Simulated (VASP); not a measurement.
# MgN2O in VASP: a series of runs

The runs below take MgN2O through single point, with PBE+D3(BJ).

Everything below comes from runs of VASP 6.6.1. Logs are shortened: lines on timing, memory, paths and dates and some standing lists are left out, and cuts for length are marked.

### 1 The cell of the first run

The cell holds a slab with vacuum, 4 atoms: a = 3.295 Å, b = 3.295 Å, c = 18.800 Å, α = 90.00°, β = 90.00°, γ = 120.00°.

### 2 Single point, PBE+D3(BJ)

Input file INCAR:

```
SYSTEM = MgN2O
ALGO = Normal ; DIPOL = 0.5 0.5 0.310
EDIFF = 1E-6 ; ENCUT = 520
GGA = PE ; GGA_COMPAT = .False.
IDIPOL = 3 ; ISIF = 2
ISMEAR = 0 ; IVDW = 12
LASPH = .True. ; LCHARG = .False.
LDIPOL = .True. ; LREAL = .False.
LWAVE = .False. ; NBANDS = 17
NELM = 120 ; NELMDL = -8
PREC = Accurate ; SIGMA = 0.05
```

Input file KPOINTS:

```
k-points
0
Gamma
  9 9 1
  0 0 0
```

Input file POSCAR:

```
MgN2O
1.0
    3.2945171183      0.0000000000      0.0000000000
   -1.6472585592      2.8531355176      0.0000000000
    0.0000000000      0.0000000000     18.8000000000
Mg O N
1 1 2
Direct
    0.3333333333      0.6666666667      0.2127659574
    0.6666666667      0.3333333333      0.2127659574
    0.8333333333      1.0000000000      0.3776595745
    0.8333333333      1.0000000000      0.4361702128
```

Potentials or basis: VASP PAW PBE potentials, release 64 (Mg, O, N).

Started as:

```console
cat potpaw_PBE.64/Mg/POTCAR potpaw_PBE.64/O/POTCAR potpaw_PBE.64/N/POTCAR > POTCAR
mpirun -np 1 vasp_std > vasp.out
```

OUTCAR:

```text
SYSTEM = MgN2O
   EDIFF = 1E-6
   ENCUT = 520
   GGA = PE
   ISIF = 2
   ISMEAR = 0
   IVDW = 12
   LASPH = .True.
   LREAL = .False.
   NELM = 120
   NELMDL = -8
   PREC = Accurate
 IVDW          = 12

 ion  position               nearest neighbor table
   1  0.333  0.667  0.213-   2 1.90   2 1.90   2 1.90
   2  0.667  0.333  0.213-   1 1.90   1 1.90   1 1.90
   3  0.833  0.000  0.378-   4 1.10
   4  0.833  0.000  0.436-   3 1.10

  LATTYP: Found a hexagonal cell.
 ALAT       =     3.2945171183
 C/A-ratio  =     5.7064508469

  Lattice vectors:

 A1 = (   3.2945171183,   0.0000000000,   0.0000000000)
 A2 = (  -1.6472585592,   2.8531355176,   0.0000000000)
 A3 = (   0.0000000000,   0.0000000000,  18.8000000000)

Analysis of symmetry for initial positions (statically):
=====================================================================
 Subroutine PRICEL returns:
 Original cell was already a primitive cell.

 Routine SETGRP: Setting up the symmetry group for a
 hexagonal supercell.

 Subroutine GETGRP returns: Found  1 space group operations
 (whereof  1 operations were pure point group operations)
 out of a pool of 24 trial point group operations.

The static configuration has the point symmetry C_1 .

Analysis of symmetry for dynamics (positions and initial velocities):
=====================================================================
 Subroutine PRICEL returns:
 Original cell was already a primitive cell.

 Routine SETGRP: Setting up the symmetry group for a
 hexagonal supercell.

 Subroutine GETGRP returns: Found  1 space group operations
 (whereof  1 operations were pure point group operations)
 out of a pool of 24 trial point group operations.

The dynamic configuration has the point symmetry C_1 .

 Subroutine INISYM returns: Found  1 space group operations
 (whereof  1 operations are pure point group operations),
 and found     1 'primitive' translations

----------------------------------------------------------------------------------------

                                     Primitive cell

  volume of cell :     176.7144

  direct lattice vectors                    reciprocal lattice vectors
     3.294517118  0.000000000  0.000000000     0.303534620  0.175245794  0.000000000
    -1.647258559  2.853135518  0.000000000     0.000000000  0.350491589  0.000000000
     0.000000000  0.000000000 18.800000000     0.000000000  0.000000000  0.053191489

  length of vectors
     3.294517118  3.294517118 18.800000000     0.350491589  0.350491589  0.053191489

  position of ions in fractional coordinates (direct lattice)
     0.333333333  0.666666667  0.212765957
     0.666666667  0.333333333  0.212765957
     0.833333333  0.000000000  0.377659575
     0.833333333  0.000000000  0.436170213

  ion indices of the primitive-cell ions
   primitive index   ion index
                 1           1
                 2           2
                 3           3
                 4           4

----------------------------------------------------------------------------------------

 KPOINTS: k-points

Automatic generation of k-mesh.
 Grid dimensions read from file:
 generate k-points for:    9    9    1

 Generating k-lattice:

  Cartesian coordinates                     Fractional coordinates (reciprocal lattice)
     0.033726069  0.019471755  0.000000000     0.111111111 -0.000000000  0.000000000
     0.000000000  0.038943510  0.000000000     0.000000000  0.111111111  0.000000000
     0.000000000  0.000000000  0.053191489     0.000000000  0.000000000  1.000000000

  Length of vectors
     0.038943510  0.038943510  0.053191489

  Shift w.r.t. Gamma in fractional coordinates (k-lattice)
     0.000000000  0.000000000  0.000000000

 Subroutine IBZKPT returns following result:
 ===========================================

 Found     41 irreducible k-points:

 Following reciprocal coordinates:
            Coordinates               Weight
  0.000000  0.000000  0.000000      1.000000
  0.111111  0.000000  0.000000      2.000000
  0.000000  0.111111  0.000000      2.000000
 -0.111111  0.111111  0.000000      2.000000
  0.222222 -0.000000  0.000000      2.000000
  0.000000  0.222222  0.000000      2.000000
[... 16 lines left out ...]
  0.333333  0.111111  0.000000      2.000000
 -0.111111  0.444444  0.000000      2.000000
 [... further k-points ...]
   k-points           NKPTS =     41   k-points in BZ     NKDIM =     41   number of bands    NBANDS=     17
   number of dos      NEDOS =    301   number of ions     NIONS =      4
   total plane-waves  NPLWV = 109760
   dimension x,y,z NGX =    28 NGY =   28 NGZ =  140
   dimension x,y,z NGXF=    56 NGYF=   56 NGZF=  280
   ions per type =               1   1   2
   NGX,Y,Z   is equivalent  to a cutoff of  14.13, 14.13, 12.38 a.u.
   NGXF,Y,Z  is equivalent  to a cutoff of  28.26, 28.26, 24.76 a.u.
 SYSTEM =  MgN2O
   PREC   = accura    normal or accurate (medium, high low for compatibility)
   ISTART =      0    job   : 0-new  1-cont  2-samecut
   ICHARG =      2    charge: 1-file 2-atom 10-const
   ISPIN  =      1    spin polarized calculation?
   LNONCOLLINEAR =      F non collinear calculations
   LSORBIT =      F    spin-orbit coupling
   LASPH  =      T    aspherical Exc in radial PAW
   ENCUT  =  520.0 eV  38.22 Ry    6.18 a.u.   6.13  6.13 34.96*2*pi/ulx,y,z
   NELM   =    120;   NELMIN=  2; NELMDL= -8     # of ELM steps
   EDIFF  = 0.1E-05   stopping-criterion for ELM
   LREAL  =      F    real-space projection
   EDIFFG = 0.1E-04   stopping-criterion for IOM
   NSW    =      0    number of steps for IOM
   IBRION =     -1    ionic relax: 0-MD 1-quasi-New 2-CG
   NFREE  =      0    steps in history (QN), initial steepest desc. (CG)
   ISIF   =      2    stress and relaxation
   ISYM   =      2    0-nonsym 1-usesym 2-fastsym
   POTIM  = 0.5000    time-step for ionic-motion
   TEBEG  =    0.0;   TEEND  =   0.0 temperature during run
   PSTRESS=    0.0 pullay stress
   NELECT =      18.0000    total number of electrons
   NUPDOWN=      -1.0000    fix difference up-down
   EMIN   =  10.00;   EMAX   =-10.00  energy-range for DOS
   EFERMI =   0.00;   METHOD = LEGACY
   ISMEAR =     0;   SIGMA  =   0.05  broadening in eV -4-tet -1-fermi 0-gaus
   EFERMI_NEDOS =   21; number of points for ismear=-14 and -15
   IALGO  =     38    algorithm
   IMIX   =      4    mixing-type and parameters
     AMIX     =   0.40;   BMIX     =  1.00
     AMIX_MAG =   1.60;   BMIX_MAG =  1.00
  volume/ion in A,a.u.               =      44.18       298.13
  Fermi-wavevector in a.u.,A,eV,Ry     =   0.764554  1.444798  7.953194  0.584543
  Thomas-Fermi vector in A             =   1.864481
   LORBIT       =      0    0 simple, 1 ext, 2 COOP (PROOUT), +10 PAW based schemes
   GGA     = PE    functional components
   LHFCALC =     F    Hartree Fock is set to
   AEXX    =    0.0000 exact exchange contribution
   IVDW    =    12    specifies the selected vdW correction
   LEPSILON=     F    determine dielectric tensor
   LRPA    =     F    only Hartree local field effects (RPA)
 non-spin polarized calculation
 Gauss-broadening in eV      SIGMA  =   0.05
  energy-cutoff  :      520.00
  volume of cell :      176.71
 maximum number of plane-waves:      4788
 NGX is ok and might be reduce to    28
   NGX = 13   NGY = 13   NGZ = 69

 dipolmoment           0.000000      0.000000     -0.001670 electrons x Angstroem

 number of electron      18.0000001 magnetization

 dipolmoment           0.000000      0.000000      0.004008 electrons x Angstroem

 Free energy of the ion-electron system (eV)
  ---------------------------------------------------
  ext. energy  EPLUGINS =         0.00000000
  ---------------------------------------------------
  free energy    TOTEN  =       -27.52474417 eV

  energy without entropy =      -27.52474417  energy(sigma->0) =      -27.52474417

 E-fermi :  -3.4080     XC(G=0):  -3.4351

 val. band max:       -3.7306858460   @ k =   0.3333   0.3333   0.0000
 cond. band min:      -1.5244102744   @ k =   0.4444  -0.0000   0.0000
 fundamental gap:      2.2062755715
 Fermi energy:        -3.4080340755

 k-point     1 :       0.0000    0.0000    0.0000
  band No.  band energies     occupation
      1     -27.1521      2.00000
      2     -19.0646      2.00000
      3     -12.4400      2.00000
      4      -9.6886      2.00000
      5      -9.6795      2.00000
      6      -9.3340      2.00000
[... 9 lines left out ...]
     16       3.4377      0.00000
     17       4.2356      0.00000

 k-point     2 :       0.1111    0.0000    0.0000
  band No.  band energies     occupation
      1     -27.1337      2.00000
      2     -19.0184      2.00000
      3     -12.3874      2.00000
      4      -9.9652      2.00000
      5      -9.7135      2.00000
      6      -9.1416      2.00000
[... 9 lines left out ...]
     16       3.6469      0.00000
     17       4.4819      0.00000

 k-point     3 :       0.0000    0.1111    0.0000
  band No.  band energies     occupation
      1     -27.1337      2.00000
      2     -19.0184      2.00000
      3     -12.3875      2.00000
      4      -9.9615      2.00000
      5      -9.7174      2.00000
      6      -9.1416      2.00000
[... 9 lines left out ...]
     16       3.6513      0.00000
     17       4.4802      0.00000

 k-point     4 :      -0.1111    0.1111    0.0000
  band No.  band energies     occupation
      1     -27.1337      2.00000
      2     -19.0183      2.00000
      3     -12.3877      2.00000
      4      -9.9575      2.00000
      5      -9.7213      2.00000
      6      -9.1418      2.00000
[... 9 lines left out ...]
     16       3.6540      0.00000
     17       4.4791      0.00000
[... 343 lines left out ...]
      1     -27.0501      2.00000
      2     -18.8052      2.00000
      3     -12.1408      2.00000
      4     -10.6158      2.00000
      5      -9.9173      2.00000
      6      -8.7911      2.00000
[... 9 lines left out ...]
     16       4.7872      0.00000
     17       5.7690      0.00000

 k-point    23 :       0.3333    0.1111    0.0000
  band No.  band energies     occupation
      1     -27.0048      2.00000
      2     -18.6874      2.00000
      3     -11.9997      2.00000
      4     -10.8811      2.00000
      5     -10.0265      2.00000
      6      -8.6694      2.00000
[... 9 lines left out ...]
     16       5.7568      0.00000
     17       6.2548      0.00000

 k-point    24 :      -0.1111    0.4444    0.0000
  band No.  band energies     occupation
      1     -27.0049      2.00000
      2     -18.6873      2.00000
      3     -12.0017      2.00000
      4     -10.8737      2.00000
      5     -10.0325      2.00000
      6      -8.6735      2.00000
[... 9 lines left out ...]
     16       5.8024      0.00000
     17       6.1720      0.00000

 [... further k-points ...]

------------------------ aborting loop because EDIFF is reached ----------------------------------------

 vacuum level on the upper side and lower side of the slab       (xc-potential included)        -0.051        -0.117

 Edisp (eV)   -0.34138

 E8    (eV) :    -0.1192

  FORCE on cell =-STRESS in cart. coord.  units (eV):
  Direction    XX          YY          ZZ          XY          YZ          ZX
  --------------------------------------------------------------------------------------
  -------------------------------------------------------------------------------------
  Total       0.27383     0.29088     2.20647    -0.05914    -0.04968     0.03587
  in kB       2.48267     2.63721    20.00490    -0.53618    -0.45039     0.32521
  external pressure =        8.37 kB  Pullay stress =        0.00 kB

 VOLUME and BASIS-vectors are now :
 -----------------------------------------------------------------------------
  energy-cutoff  :      520.00
  volume of cell :      176.71
      direct lattice vectors                 reciprocal lattice vectors
     3.294517118  0.000000000  0.000000000     0.303534620  0.175245794  0.000000000
    -1.647258559  2.853135518  0.000000000     0.000000000  0.350491589  0.000000000
     0.000000000  0.000000000 18.800000000     0.000000000  0.000000000  0.053191489

 POSITION                                       TOTAL-FORCE (eV/Angst)
 -----------------------------------------------------------------------------------
     -0.00000      1.90209      4.00000         0.012159      0.005553      0.014741
      1.64726      0.95105      4.00000        -0.026496      0.015270     -0.014875
      2.74543      0.00000      7.10000         0.022281     -0.034398     -2.108290
      2.74543      0.00000      8.20000        -0.007944      0.013575      2.108424
 -----------------------------------------------------------------------------------
    total drift:                                0.000003     -0.000011      0.000040

  FREE ENERGIE OF THE ION-ELECTRON SYSTEM (eV)
  ---------------------------------------------------
  free  energy   TOTEN  =       -27.8661199705 eV

  energy  without entropy=      -27.8661199705  energy(sigma->0) =      -27.86611997

 vacuum level on the upper side and lower side of the slab         1.843         1.766
```

Run time: 6.7 min. Hardware: 1 thread of AMD EPYC (Zen 3), shared host; peak memory 0.37 GiB.

What came out:

```
Free energy                : -27.8661 eV
Largest force              : 2.109 eV/Å
Band gap on the k mesh     : 2.21 eV (least direct gap 2.29 eV)
Dispersion energy per atom : -0.085 eV
```

Forces on the atoms (eV/Å):
```
Mg   0.012  0.006  0.015
O   -0.026  0.015 -0.015
N    0.022 -0.034 -2.108
N   -0.008  0.014  2.108
```

Caveat: the standard files for N, O and F lose accuracy on very short bonds.

[end of part 1 of 2]
